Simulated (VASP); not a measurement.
# GaAs (zincblende type) (F-43m) in VASP: notebook, part 2 of 2

VASP 6.6.1.

### 4 Single point, LDA (15.83 Å³/atom)

Contents of INCAR:

```
PREC = Accurate
ENCUT = 500
EDIFF = 1E-6
ISMEAR = -1
SIGMA = 0.08
LREAL = F
LASPH = T
NELM = 120
ALGO = Normal
ISIF = 2
LWAVE = F
LCHARG = F
GGA = CA
NBANDS = 16
GGA_COMPAT = F
```

Contents of KPOINTS:

```
Automatic mesh
0
Gamma
  13 13 13
```

Contents of POSCAR:

```
GaAs
1.0
    0.0000000000      2.5111417159      2.5111417159
    2.5111417159      0.0000000000      2.5111417159
    2.5111417159      2.5111417159      0.0000000000
Ga As
1 1
Direct
    0.0000000000      0.0000000000      0.0000000000
    0.2500000000      0.2500000000      0.2500000000
```

Potentials or basis: VASP PAW LDA potentials, release 64 (Ga_d, As).

Started as:

```sh
$ cat potpaw_LDA.64/Ga_d/POTCAR potpaw_LDA.64/As/POTCAR > POTCAR
$ mpirun -np 1 vasp_std > vasp.out
```

OUTCAR:

```text
PREC = Accurate
   ENCUT = 500
   EDIFF = 1E-6
   ISMEAR = -1
   LREAL = F
   LASPH = T
   NELM = 120
   ISIF = 2
   GGA = CA

 ion  position               nearest neighbor table
   1  0.000  0.000  0.000-   2 2.17   2 2.17   2 2.17   2 2.17
   2  0.250  0.250  0.250-   1 2.17   1 2.17   1 2.17   1 2.17

  LATTYP: Found a face centered cubic cell.
 ALAT       =     5.0222834318

  Lattice vectors:

 A1 = (   0.0000000000,   2.5111417159,   2.5111417159)
 A2 = (   2.5111417159,   0.0000000000,   2.5111417159)
 A3 = (   2.5111417159,   2.5111417159,   0.0000000000)

Analysis of symmetry for initial positions (statically):
=====================================================================
 Subroutine PRICEL returns:
 Original cell was already a primitive cell.

 Routine SETGRP: Setting up the symmetry group for a
 face centered cubic supercell.

 Subroutine GETGRP returns: Found 24 space group operations
 (whereof 24 operations were pure point group operations)
 out of a pool of 48 trial point group operations.

The static configuration has the point symmetry T_d .

Analysis of symmetry for dynamics (positions and initial velocities):
=====================================================================
 Subroutine PRICEL returns:
 Original cell was already a primitive cell.

 Routine SETGRP: Setting up the symmetry group for a
 face centered cubic supercell.

 Subroutine GETGRP returns: Found 24 space group operations
 (whereof 24 operations were pure point group operations)
 out of a pool of 48 trial point group operations.

The dynamic configuration has the point symmetry T_d .

 Subroutine INISYM returns: Found 24 space group operations
 (whereof 24 operations are pure point group operations),
 and found     1 'primitive' translations

----------------------------------------------------------------------------------------

                                     Primitive cell
[... 109 lines left out ...]
   IMIX   =      4    mixing-type and parameters
     AMIX     =   0.40;   BMIX     =  1.00
     AMIX_MAG =   1.60;   BMIX_MAG =  1.00
  volume/ion in A,a.u.               =      15.83       106.86
  Fermi-wavevector in a.u.,A,eV,Ry     =   1.356077  2.562615 25.020374  1.838946
  Thomas-Fermi vector in A             =   2.483111
   LORBIT       =      0    0 simple, 1 ext, 2 COOP (PROOUT), +10 PAW based schemes
   GGA     = CA    functional components
   LHFCALC =     F    Hartree Fock is set to
   AEXX    =    0.0000 exact exchange contribution
   IVDW    =     0    specifies the selected vdW correction
   LEPSILON=     F    determine dielectric tensor
   LRPA    =     F    only Hartree local field effects (RPA)
 non-spin polarized calculation
  energy-cutoff  :      500.00
  volume of cell :       31.67
 maximum number of plane-waves:       821
 NGX is ok and might be reduce to    28

 number of electron      17.9999997 magnetization

 Free energy of the ion-electron system (eV)
  ---------------------------------------------------
  ext. energy  EPLUGINS =         0.00000000
  ---------------------------------------------------
  free energy    TOTEN  =        -8.13082620 eV

  energy without entropy =       -8.13054605  energy(sigma->0) =       -8.13068612

 E-fermi :   8.1982     XC(G=0): -11.5793

 val. band max:        7.9729414516   @ k =   0.0000   0.0000   0.0000
 cond. band min:       8.4446447485   @ k =   0.4615   0.4615   0.0000
 fundamental gap:      0.4717032969
 Fermi energy:         8.1981830201

 k-point     1 :       0.0000    0.0000    0.0000
  band No.  band energies     occupation
      1      -8.1551      2.00000
      2      -8.1551      2.00000
      3      -8.1551      2.00000
      4      -8.0150      2.00000
      5      -7.9412      2.00000
      6      -7.9412      2.00000
[... 433 lines left out ...]
      3      -8.0785      2.00000
      4      -7.9602      2.00000
      5      -7.9254      2.00000
      6      -5.0170      2.00000
[... 8 lines left out ...]
     15      21.8235      0.00000
     16      21.9097      0.00000

 [... further k-points ...]

------------------------ aborting loop because EDIFF is reached ----------------------------------------

  FORCE on cell =-STRESS in cart. coord.  units (eV):
  Direction    XX          YY          ZZ          XY          YZ          ZX
  --------------------------------------------------------------------------------------
  -------------------------------------------------------------------------------------
  Total       10.3568480     10.3568480     10.3568480      0.0000000      0.0000000      0.0000000
  in kB      523.9556426    523.9556426    523.9556426      0.0000000      0.0000000      0.0000000
  external PRESSURE =     523.9556426 kB  Pullay stress =       0.0000000 kB

 VOLUME and BASIS-vectors are now :
 -----------------------------------------------------------------------------
  energy-cutoff  :      500.00
  volume of cell :       31.67
      direct lattice vectors                 reciprocal lattice vectors
     0.000000000  2.511141716  2.511141716    -0.199112618  0.199112618  0.199112618
     2.511141716  0.000000000  2.511141716     0.199112618 -0.199112618  0.199112618
     2.511141716  2.511141716  0.000000000     0.199112618  0.199112618 -0.199112618

 POSITION                                       TOTAL-FORCE (eV/Angst)
 -----------------------------------------------------------------------------------
      0.00000      0.00000      0.00000         0.000000      0.000000      0.000000
      1.25557      1.25557      1.25557        -0.000000     -0.000000     -0.000000
 -----------------------------------------------------------------------------------
    total drift:                                0.000002      0.000002      0.000002

  FREE ENERGIE OF THE ION-ELECTRON SYSTEM (eV)
  ---------------------------------------------------
  free  energy   TOTEN  =        -8.1308261955 eV

  energy  without entropy=       -8.1305460532  energy(sigma->0) =       -8.13068612
```

OSZICAR:

```text
N       E                     dE             d eps       ncg     rms          rms(c)
DAV:   1     0.817410873624E+02    0.81741E+02   -0.89229E+03  2888   0.173E+03
DAV:   2    -0.275552371588E+01   -0.84497E+02   -0.80509E+02  3048   0.315E+02
DAV:   3    -0.847183691051E+01   -0.57163E+01   -0.56992E+01  3304   0.641E+01
DAV:   4    -0.854271720858E+01   -0.70880E-01   -0.70865E-01  3304   0.777E+00
DAV:   5    -0.854361407418E+01   -0.89687E-03   -0.89685E-03  3344   0.790E-01    0.466E+00
DAV:   6    -0.822375592084E+01    0.31986E+00   -0.26304E-01  4208   0.118E+01    0.283E+00
DAV:   7    -0.813338253806E+01    0.90373E-01   -0.14286E-01  3592   0.352E+00    0.595E-01
DAV:   8    -0.813106964597E+01    0.23129E-02   -0.14174E-02  3120   0.138E+00    0.324E-01
DAV:   9    -0.813084887320E+01    0.22077E-03   -0.94283E-04  3456   0.243E-01    0.444E-02
DAV:  10    -0.813082397936E+01    0.24894E-04   -0.97170E-05  3736   0.173E-01    0.168E-02
DAV:  11    -0.813082642604E+01   -0.24467E-05   -0.10576E-05  3192   0.443E-02    0.677E-03
DAV:  12    -0.813082619551E+01    0.23054E-06   -0.67603E-07  2352   0.105E-02
   1 F= -.81308262E+01 E0= -.81306861E+01  d E =-.280142E-03
```

It took 32 s on 1 thread of Intel Xeon 8481C, shared host; peak memory 0.17 GiB.

What came out:

```yaml
Free_energy: -8.1308 eV
Pressure: 52.4 GPa
Band_gap_on_the_k_mesh: 0.47 eV (least direct gap 3.23 eV)
```

Levels at points of the mesh, in eV from the valence-band top:
```tsv
k point	band 6	band 7	band 8	band 9	band 10	band 11	band 12	band 13
(0.00, 0.00, 0.00)	-15.91	0.00	0.00	0.00	3.23	3.60	3.60	3.60
```

Caveat: the cell stands under pressure; semilocal functionals underestimate gaps, and a narrow one can read as zero; an odd mesh through Γ misses points on the zone boundary, where band edges can lie.

### 5 Single point, LDA (20.67 Å³/atom)

This run uses another cell than the first one, of 20.67 Å³/atom.

Contents of INCAR:

```
SYSTEM = GaAs
PREC     = Accurate       ! precision mode
ENCUT    = 500            ! plane-wave cutoff, eV
EDIFF    = 1E-6           ! SCF threshold, eV
ISMEAR   = -1             ! smearing method
SIGMA    = 0.08           ! smearing width, eV
LREAL    = .False.        ! projectors in reciprocal space
LASPH    = .True.         ! aspherical terms in the spheres
NELM     = 120            ! most SCF steps
ALGO     = Normal         ! electronic algorithm
ISIF     = 2              ! what is computed and relaxed
LWAVE    = .False.        ! write WAVECAR
LCHARG   = .False.        ! write CHGCAR
NBANDS   = 16             ! bands
GGA_COMPAT= .False.
```

Contents of KPOINTS:

```
Automatic mesh
0
Gamma
  13 13 13
  0 0 0
```

Contents of POSCAR:

```
GaAs
1.0
    0.0000000000      2.7445406976      2.7445406976
    2.7445406976      0.0000000000      2.7445406976
    2.7445406976      2.7445406976      0.0000000000
Ga As
1 1
Direct
    0.0000000000      0.0000000000      0.0000000000
    0.2500000000      0.2500000000      0.2500000000
```

Started as:

```sh
$ cat potpaw_LDA.64/Ga_d/POTCAR potpaw_LDA.64/As/POTCAR > POTCAR
$ mpirun -np 1 vasp_std > vasp.out
```

Run time: 24 s. Hardware: 1 thread of Intel Xeon 8481C, shared host; peak memory 0.18 GiB.

Results (log left out):

```
Free energy            : -9.5948 eV
Pressure               : 5.7 GPa
Band gap on the k mesh : 1.02 eV
```

Levels at points of the mesh, in eV from the valence-band top:
| k point | band 6 | band 7 | band 8 | band 9 | band 10 | band 11 | band 12 | band 13 |
| --- | --- | --- | --- | --- | --- | --- | --- | --- |
| (0.00, 0.00, 0.00) | -13.44 | 0.00 | 0.00 | 0.00 | 1.02 | 3.69 | 3.69 | 3.69 |

Caveat: the cell stands under pressure; an odd mesh through Γ misses points on the zone boundary, where band edges can lie.

### 6 Single point, LDA (20.67 Å³/atom)

This run uses another cell than the first one, of 20.67 Å³/atom.

Contents of INCAR:

```
PREC = Accurate
ENCUT = 500
EDIFF = 1E-6
ISMEAR = -1
SIGMA = 0.08
LREAL = False
LASPH = True
NELM = 120
ALGO = Normal
ISIF = 2
LWAVE = False
LCHARG = False
NBANDS = 16
GGA_COMPAT = False
```

Contents of KPOINTS:

```
regular mesh
0
Gamma
  13 13 13
```

POSCAR is that of step 5.

Potentials or basis: VASP PAW LDA potentials, release 64 (Ga_d, As).

Started as:

```sh
$ cat potpaw_LDA.64/Ga_d/POTCAR potpaw_LDA.64/As/POTCAR > POTCAR
$ mpirun -np 1 vasp_std > vasp.out
```

Wall time 35 s (1 thread of Intel Xeon 8481C, shared host); peak memory 0.18 GiB.

Results (log left out):

```
Free energy            : -9.5948 eV
Pressure               : 5.7 GPa
Band gap on the k mesh : 1.02 eV
```

Levels at points of the mesh, in eV from the valence-band top:
```csv
k point,band 6,band 7,band 8,band 9,band 10,band 11,band 12,band 13
"(0.00, 0.00, 0.00)",-13.44,0.00,0.00,0.00,1.02,3.69,3.69,3.69
```

Caveat: the cell stands under pressure; an odd mesh through Γ misses points on the zone boundary, where band edges can lie.

### 7 The runs side by side

```csv
cell,gap on the mesh (eV),pressure (GPa)
"a = 3.551 Å, angles 60.0°, 2 atoms",0.47,52.4
"a = 3.962 Å, angles 60.0°, 2 atoms",0.54,0.3
"a = 3.881 Å, angles 60.0°, 2 atoms",1.02,5.7
```

Alike in all rows: task single point; level LDA; potentials or basis VASP PAW LDA potentials, release 64 (Ga_d, As); no spin polarisation; k mesh 13 × 13 × 13; cutoff (eV) 500; smearing fermi-dirac 0.08 eV.

Caveats: an odd mesh through Γ misses points on the zone boundary, where band edges can lie; the cell stands under pressure (at least some runs); semilocal functionals underestimate gaps, and a narrow one can read as zero (at least some runs).

Total energies depend on the potentials used, so only differences within one code and one set of settings carry meaning.
